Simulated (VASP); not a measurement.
# Be3Se2S (P1) in VASP: single point with RPBE

Aim: the single point of Be3Se2S with RPBE.

Everything below comes from runs of VASP 6.6.1. Logs are shortened: lines on timing, memory, paths and dates and some standing lists are left out, and cuts for length are marked.

## (1) The cell of the first run

The typed cell holds 6 atoms: a = 3.627 Å, b = 3.627 Å, c = 8.590 Å, α = 90.00°, β = 90.00°, γ = 120.00°.

## (2) Single point, RPBE

INCAR

```
SYSTEM = Be3Se2S
  PREC = Accurate
  ENCUT = 520
  EDIFF = 1E-6
  ISMEAR = -1
  SIGMA = 0.05
  LREAL = .False.
  LASPH = .True.
  NELM = 120
  ALGO = Normal
  ISIF = 2
  LWAVE = .False.
  LCHARG = .False.
  GGA = RP
  NBANDS = 21
  GGA_COMPAT = .False.
```

KPOINTS

```
Automatic mesh
0
Gamma
  4 4 2
  0 0 0
```

POSCAR

```
Be3Se2S
1.0
    2.5644110000     -2.5644110000      0.0000000000
    0.0000000000      2.5644110000     -2.5644110000
    4.9591740000      4.9591740000      4.9591740000
Be S Se
3 1 2
Direct
    0.0019030000      0.0047710000      0.0033520000
    0.3447500000      0.6751500000      0.3102180000
    0.6687390000      0.3332800000      0.6540580000
    0.9904670000      0.9986650000      0.2309360000
    0.3390450000      0.6675550000      0.5720430000
    0.6581090000      0.3278380000      0.9143250000
```

Potentials or basis: VASP PAW PBE potentials, release 64 (Be, S, Se).

Command:

```
$ cat potpaw_PBE.64/Be/POTCAR potpaw_PBE.64/S/POTCAR potpaw_PBE.64/Se/POTCAR > POTCAR
$ mpirun -np 1 vasp_std > vasp.out
```

OUTCAR:

```text
SYSTEM = Be3Se2S
   PREC = Accurate
   ENCUT = 520
   EDIFF = 1E-6
   ISMEAR = -1
   LREAL = .False.
   LASPH = .True.
   NELM = 120
   ISIF = 2
   GGA = RP

 ion  position               nearest neighbor table
   1  0.002  0.005  0.003-   4 1.96   6 2.20   6 2.23   6 2.26
   2  0.345  0.675  0.310-   4 2.14   4 2.23   4 2.24   5 2.25
   3  0.669  0.333  0.654-   5 2.20   5 2.21   5 2.22   6 2.24
   4  0.990  0.999  0.231-   1 1.96   2 2.14   2 2.23   2 2.24
   5  0.339  0.668  0.572-   3 2.20   3 2.21   3 2.22   2 2.25
   6  0.658  0.328  0.914-   1 2.20   1 2.23   3 2.24   1 2.26

  LATTYP: Found a hexagonal cell.
 ALAT       =     3.6266248157
 C/A-ratio  =     2.3684670370

  Lattice vectors:

 A1 = (   2.5644110000,  -2.5644110000,   0.0000000000)
 A2 = (   0.0000000000,   2.5644110000,  -2.5644110000)
 A3 = (   4.9591740000,   4.9591740000,   4.9591740000)

Analysis of symmetry for initial positions (statically):
=====================================================================
 Subroutine PRICEL returns:
 Original cell was already a primitive cell.

 Routine SETGRP: Setting up the symmetry group for a
 hexagonal supercell.

 Subroutine GETGRP returns: Found  1 space group operations
 (whereof  1 operations were pure point group operations)
 out of a pool of 24 trial point group operations.

The static configuration has the point symmetry C_1 .

Analysis of symmetry for dynamics (positions and initial velocities):
=====================================================================
 Subroutine PRICEL returns:
 Original cell was already a primitive cell.

 Routine SETGRP: Setting up the symmetry group for a
 hexagonal supercell.

 Subroutine GETGRP returns: Found  1 space group operations
 (whereof  1 operations were pure point group operations)
 out of a pool of 24 trial point group operations.

The dynamic configuration has the point symmetry C_1 .

 Subroutine INISYM returns: Found  1 space group operations
 (whereof  1 operations are pure point group operations),
 and found     1 'primitive' translations

----------------------------------------------------------------------------------------

                                     Primitive cell

  volume of cell :      97.8376

  direct lattice vectors                    reciprocal lattice vectors
     2.564411000 -2.564411000  0.000000000     0.259968728 -0.129984364 -0.129984364
     0.000000000  2.564411000 -2.564411000     0.129984364  0.129984364 -0.259968728
     4.959174000  4.959174000  4.959174000     0.067215495  0.067215495  0.067215495

  length of vectors
     3.626624816  3.626624816  8.589541332     0.318395367  0.318395367  0.116420652

  position of ions in fractional coordinates (direct lattice)
     0.001903000  0.004771000  0.003352000
     0.344750000  0.675150000  0.310218000
     0.668739000  0.333280000  0.654058000
     0.990467000  0.998665000  0.230936000
     0.339045000  0.667555000  0.572043000
     0.658109000  0.327838000  0.914325000

  ion indices of the primitive-cell ions
   primitive index   ion index
                 1           1
                 2           2
                 3           3
                 4           4
                 5           5
                 6           6

----------------------------------------------------------------------------------------

 KPOINTS: Automatic mesh

Automatic generation of k-mesh.
 Grid dimensions read from file:
 generate k-points for:    4    4    2

 Generating k-lattice:

  Cartesian coordinates                     Fractional coordinates (reciprocal lattice)
     0.064992182 -0.032496091 -0.032496091     0.250000000  0.000000000  0.000000000
     0.032496091  0.032496091 -0.064992182     0.000000000  0.250000000  0.000000000
     0.033607747  0.033607747  0.033607747     0.000000000  0.000000000  0.500000000

  Length of vectors
     0.079598842  0.079598842  0.058210326

  Shift w.r.t. Gamma in fractional coordinates (k-lattice)
     0.000000000  0.000000000  0.000000000

 Subroutine IBZKPT returns following result:
 ===========================================

 Found     20 irreducible k-points:

 Following reciprocal coordinates:
            Coordinates               Weight
  0.000000  0.000000  0.000000      1.000000
  0.250000  0.000000  0.000000      2.000000
  0.000000  0.250000  0.000000      2.000000
 -0.250000  0.250000  0.000000      2.000000
  0.500000  0.000000  0.000000      1.000000
  0.000000  0.500000  0.000000      1.000000
[... 12 lines left out ...]
 -0.250000  0.500000  0.500000      2.000000
  0.500000  0.250000  0.500000      2.000000
   k-points           NKPTS =     20   k-points in BZ     NKDIM =     20   number of bands    NBANDS=     21
   number of dos      NEDOS =    301   number of ions     NIONS =      6
   total plane-waves  NPLWV =  50176
   dimension x,y,z NGX =    28 NGY =   28 NGZ =   64
   dimension x,y,z NGXF=    56 NGYF=   56 NGZF=  128
   ions per type =               3   1   2
   NGX,Y,Z   is equivalent  to a cutoff of  12.84, 12.84, 12.39 a.u.
   NGXF,Y,Z  is equivalent  to a cutoff of  25.67, 25.67, 24.77 a.u.
 SYSTEM =  Be3Se2S
   PREC   = accura    normal or accurate (medium, high low for compatibility)
   ISTART =      0    job   : 0-new  1-cont  2-samecut
   ICHARG =      2    charge: 1-file 2-atom 10-const
   ISPIN  =      1    spin polarized calculation?
   LNONCOLLINEAR =      F non collinear calculations
   LSORBIT =      F    spin-orbit coupling
   LASPH  =      T    aspherical Exc in radial PAW
   ENCUT  =  520.0 eV  38.22 Ry    6.18 a.u.   6.74  6.74 15.97*2*pi/ulx,y,z
   NELM   =    120;   NELMIN=  2; NELMDL= -5     # of ELM steps
   EDIFF  = 0.1E-05   stopping-criterion for ELM
   LREAL  =      F    real-space projection
   EDIFFG = 0.1E-04   stopping-criterion for IOM
   NSW    =      0    number of steps for IOM
   IBRION =     -1    ionic relax: 0-MD 1-quasi-New 2-CG
   NFREE  =      0    steps in history (QN), initial steepest desc. (CG)
   ISIF   =      2    stress and relaxation
   ISYM   =      2    0-nonsym 1-usesym 2-fastsym
   POTIM  = 0.5000    time-step for ionic-motion
   TEBEG  =    0.0;   TEEND  =   0.0 temperature during run
   PSTRESS=    0.0 pullay stress
   NELECT =      24.0000    total number of electrons
   NUPDOWN=      -1.0000    fix difference up-down
   EMIN   =  10.00;   EMAX   =-10.00  energy-range for DOS
   EFERMI =   0.00;   METHOD = LEGACY
   ISMEAR =    -1;   SIGMA  =   0.05  broadening in eV -4-tet -1-fermi 0-gaus
   EFERMI_NEDOS =   21; number of points for ismear=-14 and -15
   IALGO  =     38    algorithm
   IMIX   =      4    mixing-type and parameters
     AMIX     =   0.40;   BMIX     =  1.00
     AMIX_MAG =   1.60;   BMIX_MAG =  1.00
  volume/ion in A,a.u.               =      16.31       110.04
  Fermi-wavevector in a.u.,A,eV,Ry     =   1.024810  1.936610 14.289318  1.050235
  Thomas-Fermi vector in A             =   2.158617
   LORBIT       =      0    0 simple, 1 ext, 2 COOP (PROOUT), +10 PAW based schemes
   GGA     = RP    functional components
   LHFCALC =     F    Hartree Fock is set to
   AEXX    =    0.0000 exact exchange contribution
   IVDW    =     0    specifies the selected vdW correction
   LEPSILON=     F    determine dielectric tensor
   LRPA    =     F    only Hartree local field effects (RPA)
 non-spin polarized calculation
  energy-cutoff  :      520.00
  volume of cell :       97.84
 maximum number of plane-waves:      2672
 NGX is ok and might be reduce to    28

 number of electron      24.0000001 magnetization

 Free energy of the ion-electron system (eV)
  ---------------------------------------------------
  ext. energy  EPLUGINS =         0.00000000
  ---------------------------------------------------
  free energy    TOTEN  =       -25.61001566 eV

  energy without entropy =      -25.61001566  energy(sigma->0) =      -25.61001566

 E-fermi :   4.9088     XC(G=0):  -9.3345

 val. band max:        3.8339565167   @ k =   0.0000   0.0000   0.0000
 cond. band min:       6.4147986191   @ k =   0.5000   0.5000   0.0000
 fundamental gap:      2.5808421024
 Fermi energy:         4.9088080992

 k-point     1 :       0.0000    0.0000    0.0000
  band No.  band energies     occupation
      1     -10.1274      2.00000
      2      -9.2456      2.00000
      3      -8.8867      2.00000
      4      -1.1144      2.00000
      5      -0.6766      2.00000
      6       1.8541      2.00000
[... 13 lines left out ...]
     20       9.7005      0.00000
     21       9.8527      0.00000

 k-point     2 :       0.2500    0.0000    0.0000
  band No.  band energies     occupation
      1      -9.6245      2.00000
      2      -8.8820      2.00000
      3      -8.5271      2.00000
      4      -1.0031      2.00000
      5      -0.7733      2.00000
      6       0.4390      2.00000
[... 13 lines left out ...]
     20      10.8171      0.00000
     21      11.6245      0.00000

 k-point     3 :       0.0000    0.2500    0.0000
  band No.  band energies     occupation
      1      -9.6253      2.00000
      2      -8.8802      2.00000
      3      -8.5293      2.00000
      4      -0.9643      2.00000
      5      -0.7522      2.00000
      6       0.4462      2.00000
[... 13 lines left out ...]
     20      10.8985      0.00000
     21      11.6097      0.00000
[... 361 lines left out ...]
 k-point    19 :      -0.2500    0.5000    0.5000
  band No.  band energies     occupation
      1      -8.8654      2.00000
      2      -8.5799      2.00000
      3      -8.1065      2.00000
      4      -1.2980      2.00000
      5      -1.1194      2.00000
      6      -0.8159      2.00000
[... 13 lines left out ...]
     20      11.2663      0.00000
     21      11.3921      0.00000

 k-point    20 :       0.5000    0.2500    0.5000
  band No.  band energies     occupation
      1      -8.8594      2.00000
      2      -8.5878      2.00000
      3      -8.1028      2.00000
      4      -1.3813      2.00000
      5      -1.1629      2.00000
      6      -0.7611      2.00000
[... 13 lines left out ...]
     20      11.3150      0.00000
     21      11.4345      0.00000

------------------------ aborting loop because EDIFF is reached ----------------------------------------

  FORCE on cell =-STRESS in cart. coord.  units (eV):
  Direction    XX          YY          ZZ          XY          YZ          ZX
  --------------------------------------------------------------------------------------
  -------------------------------------------------------------------------------------
  Total        2.0604327      2.1197467      2.1216604      1.0387593      1.3371863      1.1674584
  in kB       33.7414050     34.7127226     34.7440618     17.0106003     21.8976054     19.1181616
  external PRESSURE =      34.3993964 kB  Pullay stress =       0.0000000 kB

 VOLUME and BASIS-vectors are now :
 -----------------------------------------------------------------------------
  energy-cutoff  :      520.00
  volume of cell :       97.84
      direct lattice vectors                 reciprocal lattice vectors
     2.564411000 -2.564411000  0.000000000     0.259968728 -0.129984364 -0.129984364
     0.000000000  2.564411000 -2.564411000     0.129984364  0.129984364 -0.259968728
     4.959174000  4.959174000  4.959174000     0.067215495  0.067215495  0.067215495

 POSITION                                       TOTAL-FORCE (eV/Angst)
 -----------------------------------------------------------------------------------
      0.02150      0.02398      0.00439        -0.897896     -0.672505     -0.513305
      2.42251      2.38571     -0.19294        -0.303646      0.122331      0.124118
      4.95851      2.38333      2.38892         0.221751      0.129148      0.168210
      3.68522      1.16627     -1.41574         1.253112      0.776527      0.809559
      3.70631      3.67930      1.12498        -0.340545     -0.180436     -0.244036
      6.22196      3.68735      3.69359         0.067224     -0.175064     -0.344546
 -----------------------------------------------------------------------------------
    total drift:                               -0.000249     -0.000103     -0.000222

  FREE ENERGIE OF THE ION-ELECTRON SYSTEM (eV)
  ---------------------------------------------------
  free  energy   TOTEN  =       -25.6100156578 eV

  energy  without entropy=      -25.6100156578  energy(sigma->0) =      -25.61001566
```

Wall time 37 s (1 thread of Intel Xeon 8481C, shared host); peak memory 0.23 GiB.

Results:

```yaml
Free_energy: -25.6100 eV
Pressure: 3.4 GPa
Largest_force: 1.682 eV/Å
Band_gap_on_the_k_mesh: 2.58 eV (least direct gap 3.81 eV)
```

Forces in eV/Å, atoms in the order of the input:
```
Be  -0.898 -0.673 -0.513
Be  -0.304  0.122  0.124
Be   0.222  0.129  0.168
S    1.253  0.777  0.810
Se  -0.341 -0.180 -0.244
Se   0.067 -0.175 -0.345
```

Caveat: the k points lie up to 0.50 Å⁻¹ apart; the PAW data sets were made with another functional, which shifts forces and pressure a little.
